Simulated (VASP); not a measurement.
# MoSeS (v_hb.b) in VASP: single point with PBEsol+D4

Aim: the single point of MoSeS (v_hb.b) with PBEsol+D4.

Program: VASP 6.6.1. These are calculated values, not measurements. Logs are shortened: lines on timing, memory, paths and dates and some standing lists are left out, and cuts for length are marked.

### 1 The cell of the first run

The cell holds a slab with vacuum, 3 atoms: a = 3.185 Å, b = 3.185 Å, c = 24.760 Å, α = 90.00°, β = 90.00°, γ = 120.00°.

### 2 Single point, PBEsol+D4

File INCAR:

```
PREC = Accurate
ENCUT = 400
EDIFF = 1E-6
ISMEAR = 0
SIGMA = 0.04
LREAL = F
LASPH = T
NELM = 120
ALGO = Normal
ISIF = 2
LWAVE = F
LCHARG = F
LDIPOL = T
IDIPOL = 3
DIPOL = 0.5 0.5 0.626
GGA = PS
IVDW = 13
NBANDS = 20
GGA_COMPAT = F
NELMDL = -8
```

File KPOINTS:

```
regular mesh
0
Gamma
  12 12 1
```

File POSCAR:

```
MoSeS
1.0
    3.1854263283      0.0000000000      0.0000000000
   -1.5927131641      2.7586601222      0.0000000000
    0.0000000000      0.0000000000     24.7600000000
S Mo Se
1 1 1
Direct
    0.3333333333      0.6666666667      0.5617635460
    0.6666666667      0.3333333333      0.6234974125
    0.3333333333      0.6666666667      0.6921663861
```

Potentials or basis: VASP PAW PBE potentials, release 64 (S, Mo_sv, Se).

Command:

```sh
> cat potpaw_PBE.64/S/POTCAR potpaw_PBE.64/Mo_sv/POTCAR potpaw_PBE.64/Se/POTCAR > POTCAR
> mpirun -np 1 vasp_std > vasp.out
```

OUTCAR:

```text
PREC = Accurate
   ENCUT = 400
   EDIFF = 1E-6
   ISMEAR = 0
   LREAL = F
   LASPH = T
   NELM = 120
   ISIF = 2
   GGA = PS
   IVDW = 13
   NELMDL = -8

 ion  position               nearest neighbor table
   1  0.333  0.667  0.562-   2 2.39   2 2.39   2 2.39
   2  0.667  0.333  0.623-   1 2.39   1 2.39   1 2.39   3 2.50   3 2.50   3 2.50
   3  0.333  0.667  0.692-   2 2.50   2 2.50   2 2.50

  LATTYP: Found a hexagonal cell.
 ALAT       =     3.1854263283
 C/A-ratio  =     7.7728999035

  Lattice vectors:

 A1 = (   3.1854263283,   0.0000000000,   0.0000000000)
 A2 = (  -1.5927131641,   2.7586601222,   0.0000000000)
 A3 = (   0.0000000000,   0.0000000000,  24.7600000000)

Analysis of symmetry for initial positions (statically):
=====================================================================
 Subroutine PRICEL returns:
 Original cell was already a primitive cell.

 Routine SETGRP: Setting up the symmetry group for a
 hexagonal supercell.

 Subroutine GETGRP returns: Found  6 space group operations
 (whereof  6 operations were pure point group operations)
 out of a pool of 24 trial point group operations.

The static configuration has the point symmetry C_3v.

Analysis of symmetry for dynamics (positions and initial velocities):
=====================================================================
 Subroutine PRICEL returns:
 Original cell was already a primitive cell.

 Routine SETGRP: Setting up the symmetry group for a
 hexagonal supercell.

 Subroutine GETGRP returns: Found  6 space group operations
 (whereof  6 operations were pure point group operations)
 out of a pool of 24 trial point group operations.

The dynamic configuration has the point symmetry C_3v.

 Subroutine INISYM returns: Found  6 space group operations
 (whereof  6 operations are pure point group operations),
 and found     1 'primitive' translations

----------------------------------------------------------------------------------------

                                     Primitive cell

  volume of cell :     217.5787

  direct lattice vectors                    reciprocal lattice vectors
     3.185426328  0.000000000  0.000000000     0.313929721  0.181247409  0.000000000
    -1.592713164  2.758660122  0.000000000     0.000000000  0.362494818  0.000000000
     0.000000000  0.000000000 24.760000000     0.000000000  0.000000000  0.040387722

  length of vectors
     3.185426328  3.185426328 24.760000000     0.362494818  0.362494818  0.040387722

  position of ions in fractional coordinates (direct lattice)
     0.333333333  0.666666667  0.561763546
     0.666666667  0.333333333  0.623497413
     0.333333333  0.666666667  0.692166386

  ion indices of the primitive-cell ions
   primitive index   ion index
                 1           1
                 2           2
                 3           3

----------------------------------------------------------------------------------------

 KPOINTS: regular mesh

Automatic generation of k-mesh.
 Grid dimensions read from file:
 generate k-points for:   12   12    1

 Generating k-lattice:

  Cartesian coordinates                     Fractional coordinates (reciprocal lattice)
     0.026160810  0.015103951  0.000000000     0.083333333  0.000000000  0.000000000
     0.000000000  0.030207902  0.000000000     0.000000000  0.083333333  0.000000000
     0.000000000  0.000000000  0.040387722     0.000000000  0.000000000  1.000000000

  Length of vectors
     0.030207902  0.030207902  0.040387722

  Shift w.r.t. Gamma in fractional coordinates (k-lattice)
     0.000000000  0.000000000  0.000000000

 Subroutine IBZKPT returns following result:
 ===========================================

 Found     19 irreducible k-points:

 Following reciprocal coordinates:
            Coordinates               Weight
  0.000000  0.000000  0.000000      1.000000
  0.083333  0.000000  0.000000      6.000000
  0.166667  0.000000  0.000000      6.000000
  0.250000  0.000000  0.000000      6.000000
  0.333333  0.000000  0.000000      6.000000
  0.416667  0.000000  0.000000      6.000000
[... 11 lines left out ...]
  0.333333  0.250000  0.000000     12.000000
  0.333333  0.333333  0.000000      2.000000
   k-points           NKPTS =     19   k-points in BZ     NKDIM =     19   number of bands    NBANDS=     20
   number of dos      NEDOS =    301   number of ions     NIONS =      3
   total plane-waves  NPLWV =  93312
   dimension x,y,z NGX =    24 NGY =   24 NGZ =  162
   dimension x,y,z NGXF=    48 NGYF=   48 NGZF=  324
   ions per type =               1   1   1
   NGX,Y,Z   is equivalent  to a cutoff of  12.53, 12.53, 10.88 a.u.
   NGXF,Y,Z  is equivalent  to a cutoff of  25.05, 25.05, 21.75 a.u.
 SYSTEM =  unknown system
   PREC   = accura    normal or accurate (medium, high low for compatibility)
   ISTART =      0    job   : 0-new  1-cont  2-samecut
   ICHARG =      2    charge: 1-file 2-atom 10-const
   ISPIN  =      1    spin polarized calculation?
   LNONCOLLINEAR =      F non collinear calculations
   LSORBIT =      F    spin-orbit coupling
   LASPH  =      T    aspherical Exc in radial PAW
   ENCUT  =  400.0 eV  29.40 Ry    5.42 a.u.   5.19  5.19 40.38*2*pi/ulx,y,z
   NELM   =    120;   NELMIN=  2; NELMDL= -8     # of ELM steps
   EDIFF  = 0.1E-05   stopping-criterion for ELM
   LREAL  =      F    real-space projection
   EDIFFG = 0.1E-04   stopping-criterion for IOM
   NSW    =      0    number of steps for IOM
   IBRION =     -1    ionic relax: 0-MD 1-quasi-New 2-CG
   NFREE  =      0    steps in history (QN), initial steepest desc. (CG)
   ISIF   =      2    stress and relaxation
   ISYM   =      2    0-nonsym 1-usesym 2-fastsym
   POTIM  = 0.5000    time-step for ionic-motion
   TEBEG  =    0.0;   TEEND  =   0.0 temperature during run
   PSTRESS=    0.0 pullay stress
   NELECT =      26.0000    total number of electrons
   NUPDOWN=      -1.0000    fix difference up-down
   EMIN   =  10.00;   EMAX   =-10.00  energy-range for DOS
   EFERMI =   0.00;   METHOD = LEGACY
   ISMEAR =     0;   SIGMA  =   0.04  broadening in eV -4-tet -1-fermi 0-gaus
   EFERMI_NEDOS =   21; number of points for ismear=-14 and -15
   IALGO  =     38    algorithm
   IMIX   =      4    mixing-type and parameters
     AMIX     =   0.40;   BMIX     =  1.00
     AMIX_MAG =   1.60;   BMIX_MAG =  1.00
  volume/ion in A,a.u.               =      72.53       489.43
  Fermi-wavevector in a.u.,A,eV,Ry     =   0.806357  1.523793  8.846657  0.650211
  Thomas-Fermi vector in A             =   1.914774
   LORBIT       =      0    0 simple, 1 ext, 2 COOP (PROOUT), +10 PAW based schemes
   GGA     = PS    functional components
   LHFCALC =     F    Hartree Fock is set to
   AEXX    =    0.0000 exact exchange contribution
   IVDW    =    13    specifies the selected vdW correction
   LEPSILON=     F    determine dielectric tensor
   LRPA    =     F    only Hartree local field effects (RPA)
 non-spin polarized calculation
 Gauss-broadening in eV      SIGMA  =   0.04
  energy-cutoff  :      400.00
  volume of cell :      217.58
 maximum number of plane-waves:      3989
 NGX is ok and might be reduce to    24
   NGX = 11   NGY = 11   NGZ = 81

 dipolmoment           0.000000      0.000000      0.000020 electrons x Angstroem

 number of electron      26.0000004 magnetization

 dipolmoment           0.000000      0.000000     -0.034295 electrons x Angstroem

 Free energy of the ion-electron system (eV)
  ---------------------------------------------------
  ext. energy  EPLUGINS =         0.00000000
  ---------------------------------------------------
  free energy    TOTEN  =       -22.47663803 eV

  energy without entropy =      -22.47663803  energy(sigma->0) =      -22.47663803

 E-fermi :  -2.3444     XC(G=0):  -3.2280

 val. band max:       -2.5224696841   @ k =   0.3333   0.3333   0.0000
 cond. band min:      -0.7854138262   @ k =   0.1667   0.1667   0.0000
 fundamental gap:      1.7370558579
 Fermi energy:        -2.3444117547

 k-point     1 :       0.0000    0.0000    0.0000
  band No.  band energies     occupation
      1     -63.1654      2.00000
      2     -37.3974      2.00000
      3     -37.1340      2.00000
      4     -37.1340      2.00000
      5     -16.9573      2.00000
      6     -15.5783      2.00000
[... 12 lines left out ...]
     19       3.1206      0.00000
     20       3.1349      0.00000

 k-point     2 :       0.0833    0.0000    0.0000
  band No.  band energies     occupation
      1     -63.1628      2.00000
      2     -37.3921      2.00000
      3     -37.1598      2.00000
      4     -37.1398      2.00000
      5     -16.8505      2.00000
      6     -15.5252      2.00000
[... 12 lines left out ...]
     19       3.2719      0.00000
     20       3.3015      0.00000

 k-point     3 :       0.1667    0.0000    0.0000
  band No.  band energies     occupation
      1     -63.1559      2.00000
      2     -37.3777      2.00000
      3     -37.2299      2.00000
      4     -37.1558      2.00000
      5     -16.5447      2.00000
      6     -15.3740      2.00000
[... 12 lines left out ...]
     19       3.6782      0.00000
     20       3.7164      0.00000

 k-point     4 :       0.2500    0.0000    0.0000
  band No.  band energies     occupation
      1     -63.1464      2.00000
      2     -37.3582      2.00000
      3     -37.3245      2.00000
      4     -37.1776      2.00000
      5     -16.0855      2.00000
      6     -15.1503      2.00000
[... 314 lines left out ...]
 k-point    18 :       0.3333    0.2500    0.0000
  band No.  band energies     occupation
      1     -63.1239      2.00000
      2     -37.4451      2.00000
      3     -37.3298      2.00000
      4     -37.3115      2.00000
      5     -14.7305      2.00000
      6     -14.4584      2.00000
[... 12 lines left out ...]
     19       5.4565      0.00000
     20       6.5635      0.00000

 k-point    19 :       0.3333    0.3333    0.0000
  band No.  band energies     occupation
      1     -63.1227      2.00000
      2     -37.4169      2.00000
      3     -37.3734      2.00000
      4     -37.3088      2.00000
      5     -14.6463      2.00000
      6     -14.4024      2.00000
[... 12 lines left out ...]
     19       4.6633      0.00000
     20       6.9385      0.00000

------------------------ aborting loop because EDIFF is reached ----------------------------------------

 vacuum level on the upper side and lower side of the slab       (xc-potential included)        -0.353         0.336

  DFT-D4 for vdW energy calculation

  Edisp (eV):   -0.54146

  FORCE on cell =-STRESS in cart. coord.  units (eV):
  Direction    XX          YY          ZZ          XY          YZ          ZX
  --------------------------------------------------------------------------------------
  -------------------------------------------------------------------------------------
  Total      -0.03206    -0.03206    -0.00496    -0.00000     0.00000    -0.00000
  in kB      -0.23605    -0.23605    -0.03649    -0.00000     0.00000    -0.00000
  external pressure =       -0.17 kB  Pullay stress =        0.00 kB

 VOLUME and BASIS-vectors are now :
 -----------------------------------------------------------------------------
  energy-cutoff  :      400.00
  volume of cell :      217.58
      direct lattice vectors                 reciprocal lattice vectors
     3.185426328  0.000000000  0.000000000     0.313929721  0.181247409  0.000000000
    -1.592713164  2.758660122  0.000000000     0.000000000  0.362494818  0.000000000
     0.000000000  0.000000000 24.760000000     0.000000000  0.000000000  0.040387722

 POSITION                                       TOTAL-FORCE (eV/Angst)
 -----------------------------------------------------------------------------------
     -0.00000      1.83911     13.90927         0.000000      0.000000      0.003590
      1.59271      0.91955     15.43780        -0.000000      0.000000     -0.067095
     -0.00000      1.83911     17.13804         0.000000     -0.000000      0.063504
 -----------------------------------------------------------------------------------
    total drift:                               -0.000000      0.000000      0.000132

  FREE ENERGIE OF THE ION-ELECTRON SYSTEM (eV)
  ---------------------------------------------------
  free  energy   TOTEN  =       -23.0180979010 eV

  energy  without entropy=      -23.0180979010  energy(sigma->0) =      -23.01809790

 vacuum level on the upper side and lower side of the slab         2.766         3.472
```

It took 80 s on 1 thread of Intel Xeon Platinum 8375C at 2.90GHz (Ice Lake), shared host; peak memory 0.3 GiB.

Results:

```
Free energy                : -23.0181 eV
Largest force              : 0.067 eV/Å
Band gap on the k mesh     : 1.74 eV, indirect (least direct gap 1.76 eV)
Dispersion energy per atom : -0.180 eV
```

Forces in eV/Å, atoms in the order of the input:
```
S    0.000  0.000  0.004
Mo   0.000  0.000 -0.067
Se   0.000  0.000  0.064
```

Caveat: the PAW data sets were made with another functional, which shifts forces and pressure a little.
